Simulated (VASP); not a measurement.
# Ge: elastic constants with PBEsol

The system is Ge.

```
Ge
1.0
     0.00000    2.78837    2.78837
     2.78837    0.00000    2.78837
     2.78837    2.78837    0.00000
Ge
2
Direct
  0.50000 0.50000 0.50000
  0.75000 0.75000 0.75000
```

```yaml
Program: VASP 6.6.1
Task: elastic constants
Functional: PBEsol
Potentials_or_basis: VASP PAW PBE potentials, release 64 (Ge_d)
Cutoff: 600 eV
k_mesh: 14 × 14 × 14
Occupations: fermi-dirac, width 0.05 eV
Spin: no spin polarisation
Dipole_correction: no
Ions_in_elastic_constants: relaxed
Further_INCAR_settings: ALGO = Normal; EDIFF = 1e-08; NBANDS = 21; IBRION = 6; POTIM = 0.015; NSW = 1; ISIF = 3
```

```
Elastic constants C11, C12, C44 : 135, 61, 64 GPa
Voigt bulk modulus              : 86 GPa
Highest phonon frequency at Γ   : 304 cm⁻¹
```

Phonon frequencies in cm⁻¹ (negative: imaginary):
```tsv
q point	frequencies
(0.000, 0.000, 0.000)	0 0 0 304 304 304
```

Elastic tensor in Voigt notation (GPa, in the Cartesian axes of the cell as first typed):
```
135  61  61   0   0   0
 61 135  61   0   0   0
 61  61 135   0   0   0
  0   0   0  64   0   0
  0   0   0   0  64   0
  0   0   0   0   0  64
```

Clamped-ion elastic tensor (GPa):
```
135  61  61   0   0   0
 61 135  61   0   0   0
 61  61 135   0   0   0
  0   0   0  96   0   0
  0   0   0   0  96   0
  0   0   0   0   0  96
```

Wall time 2 h on 1 thread of Oxide Virtual Turin-like Processor (shared host), peak memory 1.1 GiB.

On the elastic constants: the cell is under a pressure of 4.0 GPa, the mean of the first three numbers on the first "in kB" line of OUTCAR. By the convention of its IBRION = 6 tables, VASP leaves the pressure out of the nine constants of the upper-left block (C11, C12, …, C33). The slopes of stress against strain, which give the moduli and decide stability, include it. So 4.0 GPa was added to those nine, and the others, such as C44, are unchanged. That makes C11 135 GPa in place of 131, and the Voigt bulk modulus 86 GPa in place of 82.

Caveat: the cell is under stress, which shifts elastic constants; the PAW data sets were made with another functional, which shifts forces and pressure a little.
